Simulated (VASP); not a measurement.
# Fe (Im-3m) in VASP: notebook

Runs on Fe. Level: PBE. Tasks: single point.

Program: VASP 6.6.1. These are calculated values, not measurements. Logs are shortened: lines on timing, memory, paths and dates and some standing lists are left out, and cuts for length are marked.

### Step 1. The cell of the first run

Symmetry: Im-3m, No. 229, cubic system. The conventional cell has a = 2.778 Å, b = 2.778 Å, c = 2.778 Å, α = 90.00°, β = 90.00°, γ = 90.00°. Fe (site symmetry m-3m) has 14 Fe at 2.41 to 2.78 Å within 3.2 Å.

### Step 2. Single point, PBE

File INCAR:

```
ALGO     = Normal         # electronic algorithm
EDIFF    = 1E-7           # SCF threshold, eV
ENCUT    = 520            # plane-wave cutoff, eV
GGA      = PE             # functional
ISIF     = 2              # what is computed and relaxed
ISMEAR   = -1             # smearing method
LASPH    = True           # aspherical terms in the spheres
LCHARG   = True           # write CHGCAR
LELF     = True           # ELF
LREAL    = False          # projectors in reciprocal space
LVHAR    = True         
LWAVE    = False          # write WAVECAR
NBANDS   = 10             # bands
NELM     = 100            # most SCF steps
PREC     = Accurate       # precision mode
SIGMA    = 0.06122561905347299 # smearing width, eV
```

File KPOINTS:

```
k-points
0
Gamma
  28 28 28
```

File POSCAR:

```
Fe
1.0
   -1.3888810567      1.3888810567      1.3888810567
    1.3888810567     -1.3888810567      1.3888810567
    1.3888810567      1.3888810567     -1.3888810567
Fe
1
Direct
    0.0000000000      0.0000000000      0.0000000000
```

Potentials or basis: VASP PAW PBE potentials, release 64 (Fe).

On the command line:

```bash
$ cat potpaw_PBE.64/Fe/POTCAR > POTCAR
$ mpirun -np 1 vasp_std > vasp.out
```

OUTCAR:

```text
EDIFF = 1E-7
   ENCUT = 520
   GGA = PE
   ISIF = 2
   ISMEAR = -1
   LASPH = True
   LREAL = False
   NELM = 100
   PREC = Accurate

 ion  position               nearest neighbor table
   1  0.000  0.000  0.000-

  LATTYP: Found a body centered cubic cell.
 ALAT       =     2.7777621134

  Lattice vectors:

 A1 = (  -1.3888810567,   1.3888810567,   1.3888810567)
 A2 = (   1.3888810567,  -1.3888810567,   1.3888810567)
 A3 = (   1.3888810567,   1.3888810567,  -1.3888810567)

Analysis of symmetry for initial positions (statically):
=====================================================================
 Subroutine PRICEL returns:
 Original cell was already a primitive cell.

 Routine SETGRP: Setting up the symmetry group for a
 body centered cubic supercell.

 Subroutine GETGRP returns: Found 48 space group operations
 (whereof 48 operations were pure point group operations)
 out of a pool of 48 trial point group operations.

The static configuration has the point symmetry O_h .

Analysis of symmetry for dynamics (positions and initial velocities):
=====================================================================
 Subroutine PRICEL returns:
 Original cell was already a primitive cell.

 Routine SETGRP: Setting up the symmetry group for a
 body centered cubic supercell.

 Subroutine GETGRP returns: Found 48 space group operations
 (whereof 48 operations were pure point group operations)
 out of a pool of 48 trial point group operations.

The dynamic configuration has the point symmetry O_h .

 Subroutine INISYM returns: Found 48 space group operations
 (whereof 48 operations are pure point group operations),
 and found     1 'primitive' translations

----------------------------------------------------------------------------------------

                                     Primitive cell

  volume of cell :      10.7166

  direct lattice vectors                    reciprocal lattice vectors
    -1.388881057  1.388881057  1.388881057     0.000000000  0.360002030  0.360002030
     1.388881057 -1.388881057  1.388881057     0.360002030  0.000000000  0.360002030
     1.388881057  1.388881057 -1.388881057     0.360002030  0.360002030  0.000000000

  length of vectors
     2.405612556  2.405612556  2.405612556     0.509119753  0.509119753  0.509119753

  position of ions in fractional coordinates (direct lattice)
     0.000000000  0.000000000  0.000000000

  ion indices of the primitive-cell ions
   primitive index   ion index
                 1           1

----------------------------------------------------------------------------------------

 KPOINTS: k-points

Automatic generation of k-mesh.
 Grid dimensions read from file:
 generate k-points for:   28   28   28

 Generating k-lattice:

  Cartesian coordinates                     Fractional coordinates (reciprocal lattice)
     0.000000000  0.012857215  0.012857215     0.035714286  0.000000000  0.000000000
     0.012857215  0.000000000  0.012857215     0.000000000  0.035714286  0.000000000
     0.012857215  0.012857215  0.000000000     0.000000000  0.000000000  0.035714286

  Length of vectors
     0.018182848  0.018182848  0.018182848

  Shift w.r.t. Gamma in fractional coordinates (k-lattice)
     0.000000000  0.000000000  0.000000000

 Subroutine IBZKPT returns following result:
 ===========================================

 Found    624 irreducible k-points:

 Following reciprocal coordinates:
            Coordinates               Weight
  0.000000  0.000000  0.000000      1.000000
  0.035714  0.000000  0.000000     12.000000
  0.071429  0.000000  0.000000     12.000000
  0.107143  0.000000  0.000000     12.000000
  0.142857  0.000000  0.000000     12.000000
  0.178571  0.000000  0.000000     12.000000
[... 16 lines left out ...]
  0.285714  0.035714  0.000000     48.000000
  0.321429  0.035714 -0.000000     48.000000
 [... further k-points ...]
   k-points           NKPTS =    624   k-points in BZ     NKDIM =    624   number of bands    NBANDS=     10
   number of dos      NEDOS =    301   number of ions     NIONS =      1
   total plane-waves  NPLWV =   5832
   dimension x,y,z NGX =    18 NGY =   18 NGZ =   18
   dimension x,y,z NGXF=    36 NGYF=   36 NGZF=   36
   ions per type =               1
   NGX,Y,Z   is equivalent  to a cutoff of  12.44, 12.44, 12.44 a.u.
   NGXF,Y,Z  is equivalent  to a cutoff of  24.88, 24.88, 24.88 a.u.
 SYSTEM =  unknown system
   PREC   = accura    normal or accurate (medium, high low for compatibility)
   ISTART =      0    job   : 0-new  1-cont  2-samecut
   ICHARG =      2    charge: 1-file 2-atom 10-const
   ISPIN  =      1    spin polarized calculation?
   LNONCOLLINEAR =      F non collinear calculations
   LSORBIT =      F    spin-orbit coupling
   LASPH  =      T    aspherical Exc in radial PAW
   ENCUT  =  520.0 eV  38.22 Ry    6.18 a.u.   4.47  4.47  4.47*2*pi/ulx,y,z
   NELM   =    100;   NELMIN=  2; NELMDL= -5     # of ELM steps
   EDIFF  = 0.1E-06   stopping-criterion for ELM
   LREAL  =      F    real-space projection
   EDIFFG = 0.1E-05   stopping-criterion for IOM
   NSW    =      0    number of steps for IOM
   IBRION =     -1    ionic relax: 0-MD 1-quasi-New 2-CG
   NFREE  =      0    steps in history (QN), initial steepest desc. (CG)
   ISIF   =      2    stress and relaxation
   ISYM   =      2    0-nonsym 1-usesym 2-fastsym
   POTIM  = 0.5000    time-step for ionic-motion
   TEBEG  =    0.0;   TEEND  =   0.0 temperature during run
   PSTRESS=    0.0 pullay stress
   NELECT =       8.0000    total number of electrons
   NUPDOWN=      -1.0000    fix difference up-down
   EMIN   =  10.00;   EMAX   =-10.00  energy-range for DOS
   EFERMI =   0.00;   METHOD = LEGACY
   ISMEAR =    -1;   SIGMA  =   0.06  broadening in eV -4-tet -1-fermi 0-gaus
   EFERMI_NEDOS =   21; number of points for ismear=-14 and -15
   IALGO  =     38    algorithm
   IMIX   =      4    mixing-type and parameters
     AMIX     =   0.40;   BMIX     =  1.00
     AMIX_MAG =   1.60;   BMIX_MAG =  1.00
  volume/ion in A,a.u.               =      10.72        72.32
  Fermi-wavevector in a.u.,A,eV,Ry     =   1.485091  2.806415 30.007591  2.205496
  Thomas-Fermi vector in A             =   2.598546
   LORBIT       =      0    0 simple, 1 ext, 2 COOP (PROOUT), +10 PAW based schemes
   GGA     = PE    functional components
   LHFCALC =     F    Hartree Fock is set to
   AEXX    =    0.0000 exact exchange contribution
   IVDW    =     0    specifies the selected vdW correction
   LEPSILON=     F    determine dielectric tensor
   LRPA    =     F    only Hartree local field effects (RPA)
 non-spin polarized calculation
  energy-cutoff  :      520.00
  volume of cell :       10.72
 maximum number of plane-waves:       321
 NGX is ok and might be reduce to    18
   NGX =  9   NGY =  9   NGZ =  9

 number of electron       8.0000000 magnetization

 Free energy of the ion-electron system (eV)
  ---------------------------------------------------
  ext. energy  EPLUGINS =         0.00000000
  ---------------------------------------------------
  free energy    TOTEN  =        -7.78028174 eV

  energy without entropy =       -7.73815153  energy(sigma->0) =       -7.75921663

 E-fermi :   6.4956     XC(G=0): -13.4946

 val. band max:        6.4927615108   @ k =   0.1429   0.0357   0.0000
 cond. band min:       6.4974275951   @ k =  -0.3929   0.4643   0.2857
 fundamental gap:      0.0046660843
 Fermi energy:         6.4956225820

 k-point     1 :       0.0000    0.0000    0.0000
  band No.  band energies     occupation
      1      -2.2689      2.00000
      2       4.7596      2.00000
      3       4.7596      2.00000
      4       4.7596      2.00000
      5       6.4504      1.35317
      6       6.4504      1.35316
      7      31.9402      0.00000
      8      31.9402      0.00000
      9      31.9402      0.00000
     10      37.5729      0.00000

 k-point     2 :       0.0357    0.0000    0.0000
  band No.  band energies     occupation
      1      -2.2132      2.00000
      2       4.7424      2.00000
      3       4.7579      2.00000
      4       4.7916      2.00000
      5       6.4319      1.47809
      6       6.4518      1.34361
      7      31.5997      0.00000
      8      31.8766      0.00000
      9      31.9175      0.00000
     10      37.3493      0.00000

 k-point     3 :       0.0714    0.0000    0.0000
  band No.  band energies     occupation
      1      -2.0474      2.00000
      2       4.6920      2.00000
      3       4.7509      2.00000
      4       4.8867      2.00000
      5       6.3809      1.73370
      6       6.4559      1.31326
      7      30.7073      0.00000
      8      31.6611      0.00000
      9      31.8537      0.00000
     10      36.9498      0.00000

 k-point     4 :       0.1071    0.0000    0.0000
  band No.  band energies     occupation
      1      -1.7759      2.00000
      2       4.6116      2.00000
      3       4.7332      2.00000
      4       5.0420      2.00000
      5       6.3109      1.90670
      6       6.4634      1.25738
      7      29.4686      0.00000
      8      31.2495      0.00000
      9      31.7601      0.00000
     10      36.7191      0.00000
[... 222 lines left out ...]
 k-point    22 :       0.2500    0.0357    0.0000
  band No.  band energies     occupation
      1       0.4310      2.00000
      2       4.0360      2.00000
      3       4.5196      2.00000
      4       6.1852      1.98751
      5       6.3516      1.82627
      6       6.5679      0.47017
      7      22.3476      0.00000
      8      27.6605      0.00000
      9      30.8479      0.00000
     10      31.9029      0.00000

 k-point    23 :       0.2857    0.0357    0.0000
  band No.  band energies     occupation
      1       0.9349      2.00000
      2       3.9020      2.00000
      3       4.6154      2.00000
      4       6.2383      1.97051
      5       6.5966      0.32260
      6       6.7015      0.06695
      7      20.7292      0.00000
      8      26.9960      0.00000
      9      30.0868      0.00000
     10      31.6458      0.00000

 k-point    24 :       0.3214    0.0357   -0.0000
  band No.  band energies     occupation
      1       1.3252      2.00000
      2       3.7804      2.00000
      3       4.8738      2.00000
      4       6.3029      1.91765
      5       6.6325      0.19329
      6       7.0411      0.00027
      7      19.1796      0.00000
      8      26.4102      0.00000
      9      29.3305      0.00000
     10      31.5044      0.00000

 [... further k-points ...]
[... 5 lines left out ...]
  --------------------------------------------------------------------------------------
  -------------------------------------------------------------------------------------
  Total       -0.3734390     -0.3734390     -0.3734390     -0.0000000      0.0000000     -0.0000000
  in kB      -55.8309566    -55.8309566    -55.8309566     -0.0000000      0.0000000     -0.0000000
  external PRESSURE =     -55.8309566 kB  Pullay stress =       0.0000000 kB

 VOLUME and BASIS-vectors are now :
 -----------------------------------------------------------------------------
  energy-cutoff  :      520.00
  volume of cell :       10.72
      direct lattice vectors                 reciprocal lattice vectors
    -1.388881057  1.388881057  1.388881057     0.000000000  0.360002030  0.360002030
     1.388881057 -1.388881057  1.388881057     0.360002030  0.000000000  0.360002030
     1.388881057  1.388881057 -1.388881057     0.360002030  0.360002030  0.000000000

 POSITION                                       TOTAL-FORCE (eV/Angst)
 -----------------------------------------------------------------------------------
      0.00000      0.00000      0.00000         0.000000     -0.000000     -0.000000
 -----------------------------------------------------------------------------------
    total drift:                                0.000000     -0.000000      0.000000

  FREE ENERGIE OF THE ION-ELECTRON SYSTEM (eV)
  ---------------------------------------------------
  free  energy   TOTEN  =        -7.7802817417 eV

  energy  without entropy=       -7.7381515265  energy(sigma->0) =       -7.75921663
```

It took 1.7 min on 1 thread of AMD EPYC 7R13, shared host; peak memory 0.15 GiB.

What came out:

```yaml
Free_energy: -7.7803 eV
Pressure: -5.6 GPa
Band_gap_on_the_k_mesh: zero (band 4 reaches 7.50 eV, above the bottom of band 5 at 5.43 eV)
```

Caveat: the run has no spin polarisation. Spin polarisation is off, so any magnetic state and its effect on volume and gap are missing.

(Continued in part 2 of 3.)
